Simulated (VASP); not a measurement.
# Na (Im-3m) in VASP: notebook

Na is run at these levels: PBE; tasks: single point.

Everything below comes from runs of VASP 6.6.1. Logs are shortened: lines on timing, memory, paths and dates and some standing lists are left out, and cuts for length are marked.

## Step 1: The cell of the first run

It takes space group Im-3m (No. 229, cubic). The conventional cell has a = 4.124 Å, b = 4.124 Å, c = 4.124 Å, α = 90.00°, β = 90.00°, γ = 90.00°. Na (site symmetry m-3m) has 14 Na at 3.57 to 4.12 Å within 4.7 Å.

## Step 2: Single point, PBE (volume scaled by 0.95)

Input file INCAR:

```
SYSTEM = Na
PREC     = Accurate       ! precision mode
ENCUT    = 520            ! plane-wave cutoff, eV
EDIFF    = 1E-6           ! SCF threshold, eV
ISMEAR   = -1             ! smearing method
SIGMA    = 0.08           ! smearing width, eV
LREAL    = .FALSE.        ! projectors in reciprocal space
LASPH    = .TRUE.         ! aspherical terms in the spheres
NELM     = 60             ! most SCF steps
ALGO     = Normal         ! electronic algorithm
ISIF     = 2              ! what is computed and relaxed
LWAVE    = .FALSE.        ! write WAVECAR
LCHARG   = .TRUE.         ! write CHGCAR
GGA      = PE             ! functional
LELF     = .TRUE.         ! ELF
LVHAR    = .TRUE.       
NBANDS   = 10             ! bands
```

Input file KPOINTS:

```
regular mesh
0
G
  13 13 13
  0 0 0
```

Input file POSCAR:

```
Na
1.0
   -2.0618797838      2.0618797838      2.0618797838
    2.0618797838     -2.0618797838      2.0618797838
    2.0618797838      2.0618797838     -2.0618797838
Na
1
Direct
    0.0000000000      0.0000000000      0.0000000000
```

Potentials or basis: VASP PAW PBE potentials, release 64 (Na_pv).

On the command line:

```
cat potpaw_PBE.64/Na_pv/POTCAR > POTCAR
mpirun -np 1 vasp_std > vasp.out
```

OUTCAR:

```text
SYSTEM = Na
   PREC = Accurate
   ENCUT = 520
   EDIFF = 1E-6
   ISMEAR = -1
   LREAL = .FALSE.
   LASPH = .TRUE.
   NELM = 60
   ISIF = 2
   GGA = PE

 ion  position               nearest neighbor table
   1  0.000  0.000  0.000-

  LATTYP: Found a body centered cubic cell.
 ALAT       =     4.1237595676

  Lattice vectors:

 A1 = (  -2.0618797838,   2.0618797838,   2.0618797838)
 A2 = (   2.0618797838,  -2.0618797838,   2.0618797838)
 A3 = (   2.0618797838,   2.0618797838,  -2.0618797838)

Analysis of symmetry for initial positions (statically):
=====================================================================
 Subroutine PRICEL returns:
 Original cell was already a primitive cell.

 Routine SETGRP: Setting up the symmetry group for a
 body centered cubic supercell.

 Subroutine GETGRP returns: Found 48 space group operations
 (whereof 48 operations were pure point group operations)
 out of a pool of 48 trial point group operations.

The static configuration has the point symmetry O_h .

Analysis of symmetry for dynamics (positions and initial velocities):
=====================================================================
 Subroutine PRICEL returns:
 Original cell was already a primitive cell.

 Routine SETGRP: Setting up the symmetry group for a
 body centered cubic supercell.

 Subroutine GETGRP returns: Found 48 space group operations
 (whereof 48 operations were pure point group operations)
 out of a pool of 48 trial point group operations.

The dynamic configuration has the point symmetry O_h .

 Subroutine INISYM returns: Found 48 space group operations
 (whereof 48 operations are pure point group operations),
 and found     1 'primitive' translations

----------------------------------------------------------------------------------------

                                     Primitive cell

  volume of cell :      35.0631

  direct lattice vectors                    reciprocal lattice vectors
    -2.061879784  2.061879784  2.061879784     0.000000000  0.242497164  0.242497164
     2.061879784 -2.061879784  2.061879784     0.242497164  0.000000000  0.242497164
     2.061879784  2.061879784 -2.061879784     0.242497164  0.242497164  0.000000000

  length of vectors
     3.571280545  3.571280545  3.571280545     0.342942778  0.342942778  0.342942778

  position of ions in fractional coordinates (direct lattice)
     0.000000000  0.000000000  0.000000000

  ion indices of the primitive-cell ions
   primitive index   ion index
                 1           1

----------------------------------------------------------------------------------------

 KPOINTS: regular mesh

Automatic generation of k-mesh.
 Grid dimensions read from file:
 generate k-points for:   13   13   13

 Generating k-lattice:

  Cartesian coordinates                     Fractional coordinates (reciprocal lattice)
     0.000000000  0.018653628  0.018653628     0.076923077  0.000000000  0.000000000
     0.018653628  0.000000000  0.018653628     0.000000000  0.076923077  0.000000000
     0.018653628  0.018653628  0.000000000     0.000000000  0.000000000  0.076923077

  Length of vectors
     0.026380214  0.026380214  0.026380214

  Shift w.r.t. Gamma in fractional coordinates (k-lattice)
     0.000000000  0.000000000  0.000000000

 Subroutine IBZKPT returns following result:
 ===========================================

 Found     84 irreducible k-points:

 Following reciprocal coordinates:
            Coordinates               Weight
  0.000000  0.000000  0.000000      1.000000
  0.076923  0.000000  0.000000     12.000000
  0.153846  0.000000  0.000000     12.000000
  0.230769  0.000000  0.000000     12.000000
  0.307692  0.000000  0.000000     12.000000
  0.384615  0.000000  0.000000     12.000000
[... 16 lines left out ...]
  0.153846  0.076923  0.076923     24.000000
  0.230769  0.076923  0.076923     24.000000
 [... further k-points ...]
   k-points           NKPTS =     84   k-points in BZ     NKDIM =     84   number of bands    NBANDS=     10
   number of dos      NEDOS =    301   number of ions     NIONS =      1
   total plane-waves  NPLWV =  21952
   dimension x,y,z NGX =    28 NGY =   28 NGZ =   28
   dimension x,y,z NGXF=    56 NGYF=   56 NGZF=   56
   ions per type =               1
   NGX,Y,Z   is equivalent  to a cutoff of  13.03, 13.03, 13.03 a.u.
   NGXF,Y,Z  is equivalent  to a cutoff of  26.07, 26.07, 26.07 a.u.
 SYSTEM =  Na
   PREC   = accura    normal or accurate (medium, high low for compatibility)
   ISTART =      0    job   : 0-new  1-cont  2-samecut
   ICHARG =      2    charge: 1-file 2-atom 10-const
   ISPIN  =      1    spin polarized calculation?
   LNONCOLLINEAR =      F non collinear calculations
   LSORBIT =      F    spin-orbit coupling
   LASPH  =      T    aspherical Exc in radial PAW
   ENCUT  =  520.0 eV  38.22 Ry    6.18 a.u.   6.64  6.64  6.64*2*pi/ulx,y,z
   NELM   =     60;   NELMIN=  2; NELMDL= -5     # of ELM steps
   EDIFF  = 0.1E-05   stopping-criterion for ELM
   LREAL  =      F    real-space projection
   EDIFFG = 0.1E-04   stopping-criterion for IOM
   NSW    =      0    number of steps for IOM
   IBRION =     -1    ionic relax: 0-MD 1-quasi-New 2-CG
   NFREE  =      0    steps in history (QN), initial steepest desc. (CG)
   ISIF   =      2    stress and relaxation
   ISYM   =      2    0-nonsym 1-usesym 2-fastsym
   POTIM  = 0.5000    time-step for ionic-motion
   TEBEG  =    0.0;   TEEND  =   0.0 temperature during run
   PSTRESS=    0.0 pullay stress
   NELECT =       7.0000    total number of electrons
   NUPDOWN=      -1.0000    fix difference up-down
   EMIN   =  10.00;   EMAX   =-10.00  energy-range for DOS
   EFERMI =   0.00;   METHOD = LEGACY
   ISMEAR =    -1;   SIGMA  =   0.08  broadening in eV -4-tet -1-fermi 0-gaus
   EFERMI_NEDOS =   21; number of points for ismear=-14 and -15
   IALGO  =     38    algorithm
   IMIX   =      4    mixing-type and parameters
     AMIX     =   0.40;   BMIX     =  1.00
     AMIX_MAG =   1.60;   BMIX_MAG =  1.00
  volume/ion in A,a.u.               =      35.06       236.62
  Fermi-wavevector in a.u.,A,eV,Ry     =   0.956807  1.808102 12.455847  0.915479
  Thomas-Fermi vector in A             =   2.085768
   LORBIT       =      0    0 simple, 1 ext, 2 COOP (PROOUT), +10 PAW based schemes
   GGA     = PE    functional components
   LHFCALC =     F    Hartree Fock is set to
   AEXX    =    0.0000 exact exchange contribution
   IVDW    =     0    specifies the selected vdW correction
   LEPSILON=     F    determine dielectric tensor
   LRPA    =     F    only Hartree local field effects (RPA)
 non-spin polarized calculation
  energy-cutoff  :      520.00
  volume of cell :       35.06
 maximum number of plane-waves:       959
   NGX = 13   NGY = 13   NGZ = 13

 number of electron       6.9999987 magnetization

 Free energy of the ion-electron system (eV)
  ---------------------------------------------------
  ext. energy  EPLUGINS =         0.00000000
  ---------------------------------------------------
  free energy    TOTEN  =        -1.31274146 eV

  energy without entropy =       -1.30241726  energy(sigma->0) =       -1.30757936

 E-fermi :   0.5200     XC(G=0):  -6.6492

 val. band max:        0.4542691118   @ k =  -0.3077   0.3077   0.3077
 cond. band min:       0.5505294312   @ k =  -0.3846   0.4615   0.0769
 fundamental gap:      0.0962603194
 Fermi energy:         0.5200084261

 k-point     1 :       0.0000    0.0000    0.0000
  band No.  band energies     occupation
      1     -24.3663      2.00000
      2     -24.3663      2.00000
      3     -24.3663      2.00000
      4      -2.9033      2.00000
      5      12.5928      0.00000
      6      12.5928      0.00000
      7      12.5928      0.00000
      8      13.6257      0.00000
      9      13.6257      0.00000
     10      14.2068      0.00000

 k-point     2 :       0.0769    0.0000    0.0000
  band No.  band energies     occupation
      1     -24.3688      2.00000
      2     -24.3671      2.00000
      3     -24.3663      2.00000
      4      -2.7948      2.00000
      5      11.2294      0.00000
      6      11.9238      0.00000
      7      12.2178      0.00000
      8      12.8234      0.00000
      9      13.0775      0.00000
     10      14.6021      0.00000

 k-point     3 :       0.1538    0.0000    0.0000
  band No.  band energies     occupation
      1     -24.3757      2.00000
      2     -24.3694      2.00000
      3     -24.3663      2.00000
      4      -2.4708      2.00000
      5       9.1547      0.00000
      6      10.9821      0.00000
      7      11.5680      0.00000
      8      11.9264      0.00000
      9      12.7704      0.00000
     10      14.7712      0.00000

 k-point     4 :       0.2308    0.0000    0.0000
  band No.  band energies     occupation
      1     -24.3855      2.00000
      2     -24.3727      2.00000
      3     -24.3662      2.00000
      4      -1.9356      2.00000
      5       7.1808      0.00000
      6      10.1826      0.00000
      7      10.9788      0.00000
      8      11.1979      0.00000
      9      12.3116      0.00000
     10      15.1742      0.00000

 k-point     5 :       0.3077    0.0000    0.0000
  band No.  band energies     occupation
      1     -24.3958      2.00000
      2     -24.3761      2.00000
      3     -24.3662      2.00000
      4      -1.1960      2.00000
      5       5.3598      0.00000
      6       9.5728      0.00000
      7      10.5219      0.00000
      8      10.6512      0.00000
      9      11.8417      0.00000
     10      15.8101      0.00000

 k-point     6 :       0.3846    0.0000    0.0000
  band No.  band energies     occupation
      1     -24.4042      2.00000
      2     -24.3790      2.00000
      3     -24.3662      2.00000
      4      -0.2618      1.99989
      5       3.7060      0.00000
      6       9.1636      0.00000
      7      10.2142      0.00000
      8      10.2874      0.00000
      9      11.4808      0.00000
     10      16.4585      0.00000
[... 183 lines left out ...]
 k-point    21 :       0.3077    0.3077    0.0000
  band No.  band energies     occupation
      1     -24.3992      2.00000
      2     -24.3924      2.00000
      3     -24.3716      2.00000
      4       1.9961      0.00000
      5       3.0568      0.00000
      6       3.9446      0.00000
      7       8.8198      0.00000
      8      13.2541      0.00000
      9      13.8806      0.00000
     10      15.4020      0.00000

 k-point    22 :       0.0769    0.0769    0.0769
  band No.  band energies     occupation
      1     -24.3807      2.00000
      2     -24.3681      2.00000
      3     -24.3681      2.00000
      4      -2.2560      2.00000
      5       9.0659      0.00000
      6       9.0659      0.00000
      7      10.3474      0.00000
      8      13.7397      0.00000
      9      13.7397      0.00000
     10      14.8351      0.00000

 k-point    23 :       0.1538    0.0769    0.0769
  band No.  band energies     occupation
      1     -24.3889      2.00000
      2     -24.3714      2.00000
      3     -24.3682      2.00000
      4      -1.7231      2.00000
      5       7.2757      0.00000
      6       8.2805      0.00000
      7       9.5094      0.00000
      8      13.4473      0.00000
      9      13.8507      0.00000
     10      15.4443      0.00000

 k-point    24 :       0.2308    0.0769    0.0769
  band No.  band energies     occupation
      1     -24.3969      2.00000
      2     -24.3757      2.00000
      3     -24.3684      2.00000
      4      -0.9867      2.00000
      5       5.5140      0.00000
      6       7.6910      0.00000
      7       8.9230      0.00000
      8      12.9265      0.00000
      9      13.6482      0.00000
     10      15.9851      0.00000

 [... further k-points ...]

------------------------ aborting loop because EDIFF is reached ----------------------------------------

  FORCE on cell =-STRESS in cart. coord.  units (eV):
  Direction    XX          YY          ZZ          XY          YZ          ZX
  --------------------------------------------------------------------------------------
  -------------------------------------------------------------------------------------
  Total        0.0935830      0.0935830      0.0935830      0.0000000      0.0000000     -0.0000000
  in kB        4.2761954      4.2761954      4.2761954      0.0000000      0.0000000     -0.0000000
  external PRESSURE =       4.2761954 kB  Pullay stress =       0.0000000 kB

 VOLUME and BASIS-vectors are now :
 -----------------------------------------------------------------------------
  energy-cutoff  :      520.00
  volume of cell :       35.06
      direct lattice vectors                 reciprocal lattice vectors
    -2.061879784  2.061879784  2.061879784     0.000000000  0.242497164  0.242497164
     2.061879784 -2.061879784  2.061879784     0.242497164  0.000000000  0.242497164
     2.061879784  2.061879784 -2.061879784     0.242497164  0.242497164  0.000000000

 POSITION                                       TOTAL-FORCE (eV/Angst)
 -----------------------------------------------------------------------------------
      0.00000      0.00000      0.00000         0.000000      0.000000      0.000000
 -----------------------------------------------------------------------------------
    total drift:                               -0.000000     -0.000000     -0.000000

  FREE ENERGIE OF THE ION-ELECTRON SYSTEM (eV)
  ---------------------------------------------------
  free  energy   TOTEN  =        -1.3127414605 eV

  energy  without entropy=       -1.3024172550  energy(sigma->0) =       -1.30757936
```

Run time: 7.5 s. Hardware: 1 thread of Intel Xeon 6975P-C (Granite Rapids), shared host; peak memory 0.16 GiB.

What came out:

- Free energy: -1.3127 eV
- Pressure: 0.4 GPa

(Part 1 of 3 ends here.)
